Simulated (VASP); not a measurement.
# NaHF2 (P1) in VASP: further runs

NaHF2 is run at these levels: PBEsol; tasks: single point.

All numbers are computed with VASP 6.6.1; they aren't measurements. Logs are shortened: lines on timing, memory, paths and dates and some standing lists are left out, and cuts for length are marked.

## 1. The cell of the first run

The typed cell holds 4 atoms: a = 4.832 Å, b = 4.930 Å, c = 4.861 Å, α = 41.13°, β = 42.30°, γ = 41.73°.

## 2. Single point, PBEsol (atoms moved at random and the cell strained at random)

File INCAR:

```
SYSTEM = NaHF2
ALGO = Normal
EDIFF = 1E-6
ENCUT = 520
GGA = PS
ISIF = 2
ISMEAR = 0
LASPH = .TRUE.
LCHARG = .FALSE.
LREAL = .FALSE.
LWAVE = .FALSE.
NBANDS = 19
NELM = 80
PREC = Accurate
SIGMA = 0.02
```

File KPOINTS:

```
k-points
0
G
  9 9 9
  0 0 0
```

File POSCAR:

```
NaHF2
1.0
    1.6687317117      1.0321481622      4.4159471375
   -1.8089854683      0.9989714622      4.4763599975
   -0.0988587433     -1.9858821244      4.4362553648
Na H F
1 1 2
Direct
   -0.0245085612      0.0215075585     -0.0253473609
    0.4913925765      0.5548871073      0.4392046798
    0.3963628243      0.4171400264      0.4196695130
    0.6367540950      0.5064662424      0.6664691171
```

Potentials or basis: VASP PAW PBE potentials, release 64 (Na_pv, H, F).

Run with:

```sh
cat potpaw_PBE.64/Na_pv/POTCAR potpaw_PBE.64/H/POTCAR potpaw_PBE.64/F/POTCAR > POTCAR
mpirun -np 1 vasp_std > vasp.out
```

OUTCAR:

```text
SYSTEM = NaHF2
   EDIFF = 1E-6
   ENCUT = 520
   GGA = PS
   ISIF = 2
   ISMEAR = 0
   LASPH = .TRUE.
   LREAL = .FALSE.
   NELM = 80
   PREC = Accurate

 ion  position               nearest neighbor table
   1  0.975  0.022  0.975-   4 1.74   3 2.26   4 2.33   3 2.33
   2  0.491  0.555  0.439-   3 1.14
   3  0.396  0.417  0.420-   2 1.14   1 2.26   1 2.33
   4  0.637  0.506  0.666-   1 1.74   1 2.33

  LATTYP: Found a triclinic cell.
 ALAT       =     4.8614671165
 B/A-ratio  =     1.0141654029
 C/A-ratio  =     0.7194562278
 COS(alpha) =     0.0158617517
 COS(beta)  =     0.3680580917
 COS(gamma) =     0.7532036116

  Lattice vectors:

 A1 = (  -0.0988587433,  -1.9858821244,   4.4362553648)
 A2 = (  -1.8089854683,   0.9989714622,   4.4763599975)
 A3 = (  -1.7675904550,  -3.0180302866,   0.0203082273)

Analysis of symmetry for initial positions (statically):
=====================================================================
 Subroutine PRICEL returns:
 Original cell was already a primitive cell.

 Routine SETGRP: Setting up the symmetry group for a
 triclinic supercell.

 Subroutine GETGRP returns: Found  1 space group operations
 (whereof  1 operations were pure point group operations)
 out of a pool of  2 trial point group operations.

The static configuration has the point symmetry C_1 .

Analysis of symmetry for dynamics (positions and initial velocities):
=====================================================================
 Subroutine PRICEL returns:
 Original cell was already a primitive cell.

 Routine SETGRP: Setting up the symmetry group for a
 triclinic supercell.

 Subroutine GETGRP returns: Found  1 space group operations
 (whereof  1 operations were pure point group operations)
 out of a pool of  2 trial point group operations.

The dynamic configuration has the point symmetry C_1 .

 Subroutine INISYM returns: Found  1 space group operations
 (whereof  1 operations are pure point group operations),
 and found     1 'primitive' translations

----------------------------------------------------------------------------------------

                                     Primitive cell

  volume of cell :      46.3560
[... 82 lines left out ...]
   NGXF,Y,Z  is equivalent  to a cutoff of  24.77, 26.98, 24.62 a.u.
 SYSTEM =  NaHF2
   PREC   = accura    normal or accurate (medium, high low for compatibility)
   ISTART =      0    job   : 0-new  1-cont  2-samecut
   ICHARG =      2    charge: 1-file 2-atom 10-const
   ISPIN  =      1    spin polarized calculation?
   LNONCOLLINEAR =      F non collinear calculations
   LSORBIT =      F    spin-orbit coupling
   LASPH  =      T    aspherical Exc in radial PAW
   ENCUT  =  520.0 eV  38.22 Ry    6.18 a.u.   8.98  9.17  9.04*2*pi/ulx,y,z
   NELM   =     80;   NELMIN=  2; NELMDL= -5     # of ELM steps
   EDIFF  = 0.1E-05   stopping-criterion for ELM
   LREAL  =      F    real-space projection
   EDIFFG = 0.1E-04   stopping-criterion for IOM
   NSW    =      0    number of steps for IOM
   IBRION =     -1    ionic relax: 0-MD 1-quasi-New 2-CG
   NFREE  =      0    steps in history (QN), initial steepest desc. (CG)
   ISIF   =      2    stress and relaxation
   ISYM   =      2    0-nonsym 1-usesym 2-fastsym
   POTIM  = 0.5000    time-step for ionic-motion
   TEBEG  =    0.0;   TEEND  =   0.0 temperature during run
   PSTRESS=    0.0 pullay stress
   NELECT =      22.0000    total number of electrons
   NUPDOWN=      -1.0000    fix difference up-down
   EMIN   =  10.00;   EMAX   =-10.00  energy-range for DOS
   EFERMI =   0.00;   METHOD = LEGACY
   ISMEAR =     0;   SIGMA  =   0.02  broadening in eV -4-tet -1-fermi 0-gaus
   EFERMI_NEDOS =   21; number of points for ismear=-14 and -15
   IALGO  =     38    algorithm
   IMIX   =      4    mixing-type and parameters
     AMIX     =   0.40;   BMIX     =  1.00
     AMIX_MAG =   1.60;   BMIX_MAG =  1.00
  volume/ion in A,a.u.               =      11.59        78.21
  Fermi-wavevector in a.u.,A,eV,Ry     =   1.276969  2.413122 22.186346  1.630650
  Thomas-Fermi vector in A             =   2.409595
   LORBIT       =      0    0 simple, 1 ext, 2 COOP (PROOUT), +10 PAW based schemes
   GGA     = PS    functional components
   LHFCALC =     F    Hartree Fock is set to
   AEXX    =    0.0000 exact exchange contribution
   IVDW    =     0    specifies the selected vdW correction
   LEPSILON=     F    determine dielectric tensor
   LRPA    =     F    only Hartree local field effects (RPA)
 non-spin polarized calculation
 Gauss-broadening in eV      SIGMA  =   0.02
  energy-cutoff  :      520.00
  volume of cell :       46.36
 maximum number of plane-waves:      1269
   NGX = 17   NGY = 19   NGZ = 19

 number of electron      21.9999999 magnetization

 Free energy of the ion-electron system (eV)
  ---------------------------------------------------
  ext. energy  EPLUGINS =         0.00000000
  ---------------------------------------------------
  free energy    TOTEN  =       -16.21944120 eV

  energy without entropy =      -16.21944120  energy(sigma->0) =      -16.21944120

 E-fermi :  -3.2454     XC(G=0):  -8.3555

 val. band max:       -3.4370433829   @ k =   0.4444   0.4444   0.4444
 cond. band min:       2.4488526258   @ k =   0.0000   0.0000   0.0000
 fundamental gap:      5.8858960087
 Fermi energy:        -3.2453881179

 k-point     1 :       0.0000    0.0000    0.0000
  band No.  band energies     occupation
      1     -24.2259      2.00000
      2     -23.0927      2.00000
      3     -21.5001      2.00000
      4     -21.4705      2.00000
      5     -20.8119      2.00000
      6      -8.2925      2.00000
[... 505 lines left out ...]
      6      -8.1238      2.00000
[... 11 lines left out ...]
     18      14.6397      0.00000
     19      17.1348      0.00000

 [... further k-points ...]
[... 5 lines left out ...]
  --------------------------------------------------------------------------------------
  -------------------------------------------------------------------------------------
  Total        5.2900043      1.5795184     -2.5685657     -2.4178512     -1.4880315      2.8090766
  in kB      182.8355882     54.5920492    -88.7759638    -83.5668979    -51.4300363     97.0886103
  external PRESSURE =      49.5505579 kB  Pullay stress =       0.0000000 kB

 VOLUME and BASIS-vectors are now :
 -----------------------------------------------------------------------------
  energy-cutoff  :      520.00
  volume of cell :       46.36
      direct lattice vectors                 reciprocal lattice vectors
     1.668731712  1.032148162  4.415947137     0.287367726  0.163573121  0.079627010
    -1.808985468  0.998971462  4.476359998    -0.287954651  0.169114602  0.069287001
    -0.098858743 -1.985882124  4.436255365     0.004505600 -0.333467750  0.076239474

 POSITION                                       TOTAL-FORCE (eV/Angst)
 -----------------------------------------------------------------------------------
      1.49257     -0.90721      8.72780         3.905449     -2.190975      1.888424
     -0.22720      0.18930      6.60226         0.928912     -1.408586     -1.183432
     -0.13467     -0.00760      5.47935        -0.333340      0.821925      3.154472
      0.08050     -0.16036      8.03562        -4.501021      2.777636     -3.859463
 -----------------------------------------------------------------------------------
    total drift:                                0.000084     -0.000252     -0.000342

  FREE ENERGIE OF THE ION-ELECTRON SYSTEM (eV)
  ---------------------------------------------------
  free  energy   TOTEN  =       -16.2194412034 eV

  energy  without entropy=      -16.2194412034  energy(sigma->0) =      -16.21944120
```

OSZICAR:

```text
N       E                     dE             d eps       ncg     rms          rms(c)
DAV:   1     0.192460925498E+03    0.19246E+03   -0.11292E+04 13954   0.132E+03
DAV:   2    -0.351066434109E+01   -0.19597E+03   -0.18593E+03 14840   0.358E+02
DAV:   3    -0.175993850251E+02   -0.14089E+02   -0.14026E+02 16250   0.958E+01
DAV:   4    -0.177809513941E+02   -0.18157E+00   -0.18149E+00 15722   0.116E+01
DAV:   5    -0.177832984231E+02   -0.23470E-02   -0.23470E-02 15130   0.132E+00    0.709E+00
DAV:   6    -0.162633924452E+02    0.15199E+01   -0.40855E+00 16291   0.199E+01    0.254E+00
DAV:   7    -0.162225602216E+02    0.40832E-01   -0.16999E-01 15359   0.352E+00    0.157E+00
DAV:   8    -0.162163604735E+02    0.61997E-02   -0.75288E-02 14969   0.278E+00    0.321E-01
DAV:   9    -0.162170959064E+02   -0.73543E-03   -0.11053E-02 15665   0.109E+00    0.144E-01
DAV:  10    -0.162189568291E+02   -0.18609E-02   -0.27849E-03 14340   0.503E-01    0.916E-02
DAV:  11    -0.162193851506E+02   -0.42832E-03   -0.12505E-03 15198   0.337E-01    0.278E-02
DAV:  12    -0.162194383491E+02   -0.53199E-04   -0.12286E-04 15252   0.885E-02    0.781E-03
DAV:  13    -0.162194405408E+02   -0.21916E-05   -0.60355E-06 15784   0.238E-02    0.369E-03
DAV:  14    -0.162194412034E+02   -0.66265E-06   -0.83341E-07 12269   0.875E-03
   1 F= -.16219441E+02 E0= -.16219441E+02  d E =-.409051E-44
```

Run time: 10 min. Hardware: 1 thread of Oxide Virtual Turin-like, shared host; peak memory 0.38 GiB.

Results:

```yaml
Free_energy: -16.2194 eV
Pressure: 5.0 GPa
Largest_force: 6.548 eV/Å
Band_gap_on_the_k_mesh: 5.89 eV, indirect (least direct gap 5.98 eV)
```

Forces on the atoms (eV/Å):
```
Na   3.905 -2.191  1.888
H    0.929 -1.409 -1.183
F   -0.333  0.822  3.154
F   -4.501  2.778 -3.859
```

Stress tensor (GPa, compression positive):
```
18.28 -8.36  9.71
-8.36  5.46 -5.14
 9.71 -5.14 -8.88
```

Levels at points of the mesh, in eV from the valence-band top:
```
           k point  band 7  band 8  band 9  band 10  band 11  band 12  band 13  band 14  band 15  band 16
(0.00, 0.00, 0.00)   -1.32   -1.23   -0.26    -0.14    -0.10     5.89    12.82    13.60    16.27    18.50
```

Caveat: the cell differs from its parent crystal (atoms moved at random and the cell strained at random); the PAW data sets were made with another functional, which shifts forces and pressure a little. A k mesh can miss the band edges.

## 3. Single point, PBEsol (one atom moved)

File INCAR:

```
PREC = Accurate
ENCUT = 520
EDIFF = 1E-7
ISMEAR = 0
SIGMA = 0.02
LREAL = False
LASPH = True
NELM = 100
ALGO = Normal
ISIF = 2
LWAVE = False
LCHARG = False
GGA = PS
NBANDS = 19
```

File KPOINTS:

```
regular mesh
0
Gamma
  9 9 9
```

File POSCAR:

```
NaHF2
1.0
    1.7370000000      1.0028574176      4.5833333333
   -1.7370000000      1.0028574176      4.5833333333
    0.0000000000     -2.0057148352      4.5833333333
Na H F
1 1 2
Direct
    0.0000000000      0.0000000000      0.0000000000
    0.5293730222      0.4291427401      0.5484900559
    0.4176000000      0.4176000000      0.4176000000
    0.5824000000      0.5824000000      0.5824000000
```

Potentials or basis: VASP PAW PBE potentials, release 64 (Na_pv, H, F).

Run with:

```sh
cat potpaw_PBE.64/Na_pv/POTCAR potpaw_PBE.64/H/POTCAR potpaw_PBE.64/F/POTCAR > POTCAR
mpirun -np 1 vasp_std > vasp.out
```

OUTCAR:

```text
PREC = Accurate
   ENCUT = 520
   EDIFF = 1E-7
   ISMEAR = 0
   LREAL = False
   LASPH = True
   NELM = 100
   ISIF = 2
   GGA = PS

 ion  position               nearest neighbor table
   1  0.000  0.000  0.000-   4 2.32   4 2.32   3 2.32   3 2.32   4 2.32   3 2.32
   2  0.529  0.429  0.548-   4 1.12   3 1.19
   3  0.418  0.418  0.418-   2 1.19   1 2.32   1 2.32   1 2.32
   4  0.582  0.582  0.582-   2 1.12   1 2.32   1 2.32   1 2.32

  LATTYP: Found a trigonal (rhomboedric) cell.
 ALAT       =     5.0029827547
 COS(alpha) =     0.7589142057

  Lattice vectors:

 A1 = (   1.7370000000,   1.0028574176,   4.5833333333)
 A2 = (  -1.7370000000,   1.0028574176,   4.5833333333)
 A3 = (   0.0000000000,  -2.0057148352,   4.5833333333)

Analysis of symmetry for initial positions (statically):
=====================================================================
 Subroutine PRICEL returns:
 Original cell was already a primitive cell.

 Routine SETGRP: Setting up the symmetry group for a
 trigonal (rhombohedral) supercell.

[... 165 lines left out ...]
  ext. energy  EPLUGINS =         0.00000000
  ---------------------------------------------------
  free energy    TOTEN  =       -17.57501665 eV

  energy without entropy =      -17.57501665  energy(sigma->0) =      -17.57501665

 E-fermi :  -3.6106     XC(G=0):  -8.1944

 val. band max:       -3.8004873956   @ k =   0.0000   0.0000   0.0000
 cond. band min:       2.8503848204   @ k =   0.0000   0.0000   0.0000
 fundamental gap:      6.6508722161
 Fermi energy:        -3.6105649281

 k-point     1 :       0.0000    0.0000    0.0000
  band No.  band energies     occupation
      1     -24.3287      2.00000
      2     -23.1629      2.00000
      3     -22.2441      2.00000
      4     -22.2434      2.00000
      5     -22.0189      2.00000
      6      -8.8127      2.00000
[... 505 lines left out ...]
      6      -8.5666      2.00000
[... 11 lines left out ...]
     18      15.3672      0.00000
     19      15.9546      0.00000

 [... further k-points ...]
[... 5 lines left out ...]
  --------------------------------------------------------------------------------------
  -------------------------------------------------------------------------------------
  Total       -0.2677392     -0.2082444      0.1321298      0.1352360      0.0209927     -0.0086293
  in kB       -8.9546972     -6.9648584      4.4191607      4.5230469      0.7021134     -0.2886110
  external PRESSURE =      -3.8334650 kB  Pullay stress =       0.0000000 kB

 VOLUME and BASIS-vectors are now :
 -----------------------------------------------------------------------------
  energy-cutoff  :      520.00
  volume of cell :       47.90
      direct lattice vectors                 reciprocal lattice vectors
     1.737000000  1.002857418  4.583333333     0.287852619  0.166191787  0.072727273
    -1.737000000  1.002857418  4.583333333    -0.287852619  0.166191787  0.072727273
     0.000000000 -2.005714835  4.583333333     0.000000000 -0.332383575  0.072727273

 POSITION                                       TOTAL-FORCE (eV/Angst)
 -----------------------------------------------------------------------------------
      0.00000      0.00000      0.00000         0.023798     -0.018507      0.088041
      0.17410     -0.13886      6.90711        -0.859157      0.684946     -0.283506
      0.00000      0.00000      5.74200         0.425370     -0.337839     -0.012333
      0.00000      0.00000      8.00800         0.409989     -0.328599      0.207798
 -----------------------------------------------------------------------------------
    total drift:                               -0.000002     -0.000000      0.000121

  FREE ENERGIE OF THE ION-ELECTRON SYSTEM (eV)
  ---------------------------------------------------
  free  energy   TOTEN  =       -17.5750166473 eV

  energy  without entropy=      -17.5750166473  energy(sigma->0) =      -17.57501665
```

It took 15 min on 1 thread of Oxide Virtual Turin-like, shared host; peak memory 0.41 GiB.

Results:

- Free energy: -17.5750 eV
- Pressure: -0.4 GPa
- Largest force: 1.135 eV/Å
- Band gap on the k mesh: 6.65 eV, direct

Forces in eV/Å, atoms in the order of the input:
```
Na   0.024 -0.019  0.088
H   -0.859  0.685 -0.284
F    0.425 -0.338 -0.012
F    0.410 -0.329  0.208
```

Stress tensor (GPa, compression positive):
```
-0.90  0.45 -0.03
 0.45 -0.70  0.07
-0.03  0.07  0.44
```

Caveat: the cell differs from its parent crystal (one atom moved); the PAW data sets were made with another functional, which shifts forces and pressure a little.
